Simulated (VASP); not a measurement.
# Ag (P6_3/mmc) in VASP: a series of runs, part 2 of 2

VASP 6.6.1.

### Step 4. Single point, r2SCAN (19.36 Å³/atom)

This run uses another cell than the first one, of 19.36 Å³/atom.

Input file POSCAR:

```
Ag
1.0
    3.0018372028      0.0000000000      0.0000000000
   -1.5009186014      2.5996672757      0.0000000000
    0.0000000000      0.0000000000      9.9256923910
Ag
4
Direct
    0.3333333333      0.6666666667      0.2500000000
    0.6666666667      0.3333333333      0.7500000000
    1.0000000000      1.0000000000      1.0000000000
    1.0000000000      1.0000000000      0.5000000000
```

Input file INCAR.step1:

```
SYSTEM = Ag
  ALGO = Normal
  EDIFF = 1E-4
  ENCUT = 520
  GGA = PE
  ISMEAR = -1
  LASPH = .TRUE.
  LCHARG = .FALSE.
  LREAL = .FALSE.
  LWAVE = .TRUE.
  NBANDS = 30
  NELM = 80
  PREC = Accurate
  SIGMA = 0.1
```

Input file INCAR.step2:

```
SYSTEM = Ag
  ALGO = Normal
  EDIFF = 1E-6
  ENCUT = 520
  ISIF = 2
  ISMEAR = -1
  ISTART = 1
  LASPH = .TRUE.
  LCHARG = .FALSE.
  LMIXTAU = .TRUE.
  LREAL = .FALSE.
  LWAVE = .FALSE.
  METAGGA = R2SCAN
  NBANDS = 30
  NELM = 80
  PREC = Accurate
  SIGMA = 0.1
```

Input file KPOINTS:

```
k-points
0
G
  14 14 4
  0 0 0
```

Potentials or basis: VASP PAW PBE potentials, release 64 (Ag).

Command:

```console
$ cat potpaw_PBE.64/Ag/POTCAR > POTCAR
$ cp INCAR.step1 INCAR
$ mpirun -np 1 vasp_std > vasp.out
$ cp INCAR.step2 INCAR
$ mpirun -np 1 vasp_std > vasp.out
```

OUTCAR:

```text
SYSTEM = Ag
   EDIFF = 1E-6
   ENCUT = 520
   ISIF = 2
   ISMEAR = -1
   ISTART = 1
   LASPH = .TRUE.
   LREAL = .FALSE.
   METAGGA = R2SCAN
   NELM = 80
   PREC = Accurate

 ion  position               nearest neighbor table
   1  0.333  0.667  0.250-   3 3.03   4 3.03   3 3.03   4 3.03   3 3.03   4 3.03
   2  0.667  0.333  0.750-   3 3.03   4 3.03   3 3.03   4 3.03   3 3.03   4 3.03
   3  0.000  0.000  0.000-   1 3.03   2 3.03   2 3.03   1 3.03   2 3.03   1 3.03
   4  0.000  0.000  0.500-   1 3.03   2 3.03   2 3.03   1 3.03   2 3.03   1 3.03

  LATTYP: Found a hexagonal cell.
 ALAT       =     3.0018372028
 C/A-ratio  =     3.3065392026

  Lattice vectors:

 A1 = (   3.0018372028,   0.0000000000,   0.0000000000)
 A2 = (  -1.5009186014,   2.5996672757,   0.0000000000)
 A3 = (   0.0000000000,   0.0000000000,   9.9256923910)

Analysis of symmetry for initial positions (statically):
=====================================================================
 Subroutine PRICEL returns:
 Original cell was already a primitive cell.

 Routine SETGRP: Setting up the symmetry group for a
 hexagonal supercell.

 Subroutine GETGRP returns: Found 24 space group operations
 (whereof 12 operations were pure point group operations)
[... 173 lines left out ...]
 cond. band min:       6.8772294849   @ k =   0.2143   0.0714   0.5000
 fundamental gap:      0.1128776824
 Fermi energy:         6.7937402774

 k-point     1 :       0.0000    0.0000    0.0000
  band No.  band energies     occupation
      1      -0.2400      2.00000
      2       0.8079      2.00000
      3       0.9069      2.00000
      4       0.9071      2.00000
      5       2.0374      2.00000
      6       2.0783      2.00000
[... 781 lines left out ...]
     29      13.0265      0.00000
     30      15.5483      0.00000

 [... further k-points ...]

------------------------ aborting loop because EDIFF is reached ----------------------------------------

  FORCE on cell =-STRESS in cart. coord.  units (eV):
  Direction    XX          YY          ZZ          XY          YZ          ZX
  --------------------------------------------------------------------------------------
  -------------------------------------------------------------------------------------
  Total       -3.8780957     -3.8780957     -4.2839803      0.0000000      0.0000000      0.0000000
  in kB      -80.2164412    -80.2164412    -88.6119580      0.0000000      0.0000000      0.0000000
  external PRESSURE =     -83.0149468 kB  Pullay stress =       0.0000000 kB

 VOLUME and BASIS-vectors are now :
 -----------------------------------------------------------------------------
  energy-cutoff  :      520.00
  volume of cell :       77.46
      direct lattice vectors                 reciprocal lattice vectors
     3.001837203  0.000000000  0.000000000     0.333129325  0.192332305  0.000000000
    -1.500918601  2.599667276  0.000000000     0.000000000  0.384664610  0.000000000
     0.000000000  0.000000000  9.925692391     0.000000000  0.000000000  0.100748639

 POSITION                                       TOTAL-FORCE (eV/Angst)
 -----------------------------------------------------------------------------------
     -0.00000      1.73311      2.48142        -0.000000      0.000000     -0.000000
      1.50092      0.86656      7.44427         0.000000     -0.000000      0.000000
      0.00000      0.00000      0.00000        -0.000000      0.000000      0.000000
      0.00000      0.00000      4.96285        -0.000000      0.000000      0.000000
 -----------------------------------------------------------------------------------
    total drift:                               -0.000000      0.000000     -0.000000

  FREE ENERGIE OF THE ION-ELECTRON SYSTEM (eV)
  ---------------------------------------------------
  free  energy   TOTEN  =       -85.1997542173 eV

  energy  without entropy=      -85.1629838039  energy(sigma->0) =      -85.18136901
```

OSZICAR.step1:

```text
N       E                     dE             d eps       ncg     rms          rms(c)
DAV:   1     0.287512656386E+03    0.28751E+03   -0.22383E+04  4320   0.142E+03
DAV:   2    -0.528977856101E+01   -0.29280E+03   -0.27656E+03  4458   0.323E+02
DAV:   3    -0.115739458791E+02   -0.62842E+01   -0.62442E+01  5008   0.531E+01
DAV:   4    -0.116040157088E+02   -0.30070E-01   -0.30063E-01  4674   0.358E+00
DAV:   5    -0.116043225306E+02   -0.30682E-03   -0.30682E-03  4950   0.393E-01    0.756E+00
DAV:   6    -0.107818793075E+02    0.82244E+00   -0.27385E+00  4638   0.132E+01    0.524E+00
DAV:   7    -0.107675279459E+02    0.14351E-01   -0.27041E-02  4806   0.100E+00    0.322E+00
DAV:   8    -0.107598549125E+02    0.76730E-02   -0.25138E-03  4764   0.379E-01    0.874E-02
DAV:   9    -0.107598835984E+02   -0.28686E-04   -0.56333E-05  3114   0.663E-02
   1 F= -.10759884E+02 E0= -.10740346E+02  d E =-.390757E-01
```

Wall time 3.1 min (1 thread of Intel Xeon 6975P-C (Granite Rapids), shared host); peak memory 0.29 GiB.

Results:

```yaml
Free_energy: -85.1998 eV
Pressure: -8.3 GPa
Band_gap_on_the_k_mesh: zero (bands 22 and 23 overlap by 6.08 eV)
```

Stress tensor (GPa, compression positive):
```
-8.02  0.00  0.00
 0.00 -8.02  0.00
 0.00  0.00 -8.86
```

Caveat: the cell stands under tension; the PAW data sets were made with another functional, which shifts forces and pressure a little.

### Step 5. Single point, r2SCAN

This run uses another cell than the first one, of 17.29 Å³/atom.

Input file POSCAR:

```
Ag
1.0
    2.8905542731      0.0000000000      0.0000000000
   -1.4452771365      2.5032934315      0.0000000000
    0.0000000000      0.0000000000      9.5577310213
Ag
4
Direct
    0.3333333333      0.6666666667      0.2500000000
    0.6666666667      0.3333333333      0.7500000000
    1.0000000000      1.0000000000      1.0000000000
    1.0000000000      1.0000000000      0.5000000000
```

Input file INCAR.step1:

```
PREC = Accurate
ENCUT = 520
ISMEAR = -1
SIGMA = 0.1
LREAL = F
LASPH = T
NELM = 100
NBANDS = 30
GGA = PE
ALGO = Normal
EDIFF = 1E-4
LWAVE = T
LCHARG = F
```

Input file INCAR.step2:

```
PREC = Accurate
ENCUT = 520
EDIFF = 1E-6
ISMEAR = -1
SIGMA = 0.1
LREAL = F
LASPH = T
NELM = 100
ALGO = Normal
ISIF = 2
LWAVE = F
LCHARG = T
METAGGA = R2SCAN
LMIXTAU = T
LELF = T
LVHAR = T
NBANDS = 30
ISTART = 1
```

Input file KPOINTS:

```
Automatic mesh
0
Gamma
  16 16 5
```

Potentials or basis: VASP PAW PBE potentials, release 64 (Ag).

Command:

```console
$ cat potpaw_PBE.64/Ag/POTCAR > POTCAR
$ cp INCAR.step1 INCAR
$ mpirun -np 1 vasp_std > vasp.out
$ cp INCAR.step2 INCAR
$ mpirun -np 1 vasp_std > vasp.out
```

OUTCAR:

```text
PREC = Accurate
   ENCUT = 520
   EDIFF = 1E-6
   ISMEAR = -1
   LREAL = F
   LASPH = T
   NELM = 100
   ISIF = 2
   METAGGA = R2SCAN
   ISTART = 1

 ion  position               nearest neighbor table
   1  0.333  0.667  0.250-   3 2.91   4 2.91   3 2.91   4 2.91   3 2.91   4 2.91
   2  0.667  0.333  0.750-   3 2.91   4 2.91   3 2.91   4 2.91   3 2.91   4 2.91
   3  0.000  0.000  0.000-   1 2.91   2 2.91   1 2.91   2 2.91   2 2.91   1 2.91
   4  0.000  0.000  0.500-   1 2.91   2 2.91   1 2.91   2 2.91   2 2.91   1 2.91

  LATTYP: Found a hexagonal cell.
 ALAT       =     2.8905542731
 C/A-ratio  =     3.3065392026

  Lattice vectors:

 A1 = (   2.8905542731,   0.0000000000,   0.0000000000)
 A2 = (  -1.4452771365,   2.5032934315,   0.0000000000)
 A3 = (   0.0000000000,   0.0000000000,   9.5577310213)

Analysis of symmetry for initial positions (statically):
=====================================================================
 Subroutine PRICEL returns:
 Original cell was already a primitive cell.

 Routine SETGRP: Setting up the symmetry group for a
 hexagonal supercell.

 Subroutine GETGRP returns: Found 24 space group operations
 (whereof 12 operations were pure point group operations)
 out of a pool of 24 trial point group operations.

The static configuration has the point symmetry D_3d.
 The point group associated with its full space group is D_6h.

Analysis of symmetry for dynamics (positions and initial velocities):
=====================================================================
 Subroutine PRICEL returns:
 Original cell was already a primitive cell.

 Routine SETGRP: Setting up the symmetry group for a
 hexagonal supercell.

 Subroutine GETGRP returns: Found 24 space group operations
 (whereof 12 operations were pure point group operations)
[... 116 lines left out ...]
   TEBEG  =    0.0;   TEEND  =   0.0 temperature during run
   PSTRESS=    0.0 pullay stress
   NELECT =      44.0000    total number of electrons
   NUPDOWN=      -1.0000    fix difference up-down
   EMIN   =  10.00;   EMAX   =-10.00  energy-range for DOS
   EFERMI =   0.00;   METHOD = LEGACY
   ISMEAR =    -1;   SIGMA  =   0.10  broadening in eV -4-tet -1-fermi 0-gaus
   EFERMI_NEDOS =   21; number of points for ismear=-14 and -15
   IALGO  =     38    algorithm
   IMIX   =      4    mixing-type and parameters
     AMIX     =   0.40;   BMIX     =  1.00
     AMIX_MAG =   1.60;   BMIX_MAG =  1.00
  volume/ion in A,a.u.               =      17.29       116.68
  Fermi-wavevector in a.u.,A,eV,Ry     =   1.408023  2.660778 26.973951  1.982529
  Thomas-Fermi vector in A             =   2.530223
   LORBIT       =      0    0 simple, 1 ext, 2 COOP (PROOUT), +10 PAW based schemes
   METAGGA = R2SCAN    functional components
   LHFCALC =     F    Hartree Fock is set to
   AEXX    =    0.0000 exact exchange contribution
   IVDW    =     0    specifies the selected vdW correction
   LEPSILON=     F    determine dielectric tensor
   LRPA    =     F    only Hartree local field effects (RPA)
 non-spin polarized calculation
  energy-cutoff  :      520.00
  volume of cell :       69.16
 maximum number of plane-waves:      1919
 NGX is ok and might be reduce to    24

 number of electron      43.9999998 magnetization

 Free energy of the ion-electron system (eV)
  ---------------------------------------------------
  ext. energy  EPLUGINS =         0.00000000
  ---------------------------------------------------
  free energy    TOTEN  =       -85.43687644 eV

  energy without entropy =      -85.40039132  energy(sigma->0) =      -85.41863388

 E-fermi :   8.2215     XC(G=0): -12.8698

 val. band max:        8.2101638832   @ k =   0.2500   0.0625   0.4000
 cond. band min:       8.2347289219   @ k =   0.4375   0.0625   0.4000
 fundamental gap:      0.0245650387
 Fermi energy:         8.2214999000

 k-point     1 :       0.0000    0.0000    0.0000
  band No.  band energies     occupation
      1       0.3881      2.00000
      2       1.5898      2.00000
      3       1.6778      2.00000
      4       1.6806      2.00000
      5       3.0981      2.00000
      6       3.1451      2.00000
[... 781 lines left out ...]
     29      17.1616      0.00000
     30      18.5592      0.00000

 [... further k-points ...]
[... 5 lines left out ...]
  --------------------------------------------------------------------------------------
  -------------------------------------------------------------------------------------
  Total        0.3081048      0.3081048     -0.2397498      0.0000000      0.0000000      0.0000000
  in kB        7.1377504      7.1377504     -5.5541961      0.0000000      0.0000000      0.0000000
  external PRESSURE =       2.9071016 kB  Pullay stress =       0.0000000 kB

 VOLUME and BASIS-vectors are now :
 -----------------------------------------------------------------------------
  energy-cutoff  :      520.00
  volume of cell :       69.16
      direct lattice vectors                 reciprocal lattice vectors
     2.890554273  0.000000000  0.000000000     0.345954411  0.199736872  0.000000000
    -1.445277136  2.503293431  0.000000000     0.000000000  0.399473744  0.000000000
     0.000000000  0.000000000  9.557731021     0.000000000  0.000000000  0.104627343

 POSITION                                       TOTAL-FORCE (eV/Angst)
 -----------------------------------------------------------------------------------
     -0.00000      1.66886      2.38943         0.000000      0.000000      0.000000
      1.44528      0.83443      7.16830        -0.000000     -0.000000     -0.000000
      0.00000      0.00000      0.00000        -0.000000      0.000000      0.000000
      0.00000      0.00000      4.77887        -0.000000      0.000000      0.000000
 -----------------------------------------------------------------------------------
    total drift:                               -0.000000      0.000000      0.000000

  FREE ENERGIE OF THE ION-ELECTRON SYSTEM (eV)
  ---------------------------------------------------
  free  energy   TOTEN  =       -85.4368764425 eV

  energy  without entropy=      -85.4003913165  energy(sigma->0) =      -85.41863388
```

OUTCAR.step1:

```text
PREC = Accurate
   ENCUT = 520
   ISMEAR = -1
   LREAL = F
   LASPH = T
[... 1022 lines left out ...]
     -0.00000      1.66886      2.38943        -0.000000      0.000000      0.000000
      1.44528      0.83443      7.16830         0.000000     -0.000000      0.000000
      0.00000      0.00000      0.00000        -0.000000      0.000000     -0.000000
      0.00000      0.00000      4.77887        -0.000000      0.000000     -0.000000
 -----------------------------------------------------------------------------------
    total drift:                               -0.000000      0.000000      0.000000

  FREE ENERGIE OF THE ION-ELECTRON SYSTEM (eV)
  ---------------------------------------------------
  free  energy   TOTEN  =       -10.8573710345 eV

  energy  without entropy=      -10.8188843748  energy(sigma->0) =      -10.83812770
```

Wall time 3.9 min (1 thread of Intel Xeon 6975P-C (Granite Rapids), shared host); peak memory 0.29 GiB.

Results:

- Free energy: -85.4369 eV
- Pressure: 0.3 GPa
- Band gap on the k mesh: zero (bands 22 and 23 overlap by 7.11 eV)

Caveat: the PAW data sets were made with another functional, which shifts forces and pressure a little.

### Step 6. The runs side by side

```tsv
cell	k mesh	gap on the mesh (eV)	pressure (GPa)
a = 2.929, b = 2.929, c = 9.684 Å, angles 90.0, 90.0, 120.0°, 4 atoms	14 × 14 × 4	none	-3.4
a = 2.966, b = 2.966, c = 9.806 Å, angles 90.0, 90.0, 120.0°, 4 atoms	14 × 14 × 4	none	-6.2
a = 3.002, b = 3.002, c = 9.926 Å, angles 90.0, 90.0, 120.0°, 4 atoms	14 × 14 × 4	none	-8.3
a = 2.891, b = 2.891, c = 9.558 Å, angles 90.0, 90.0, 120.0°, 4 atoms	16 × 16 × 5	none	0.3
```

Alike in all rows: task single point; level r2SCAN; potentials or basis VASP PAW PBE potentials, release 64 (Ag); no spin polarisation; cutoff (eV) 520; smearing fermi-dirac 0.1 eV.

Caveats: the PAW data sets were made with another functional, which shifts forces and pressure a little; the cell stands under tension (at least some runs).

Total energies depend on the potentials used, so only differences within one code and one set of settings carry meaning.

The gap in the log of VASP goes by the Fermi energy; the results here count the filled bands.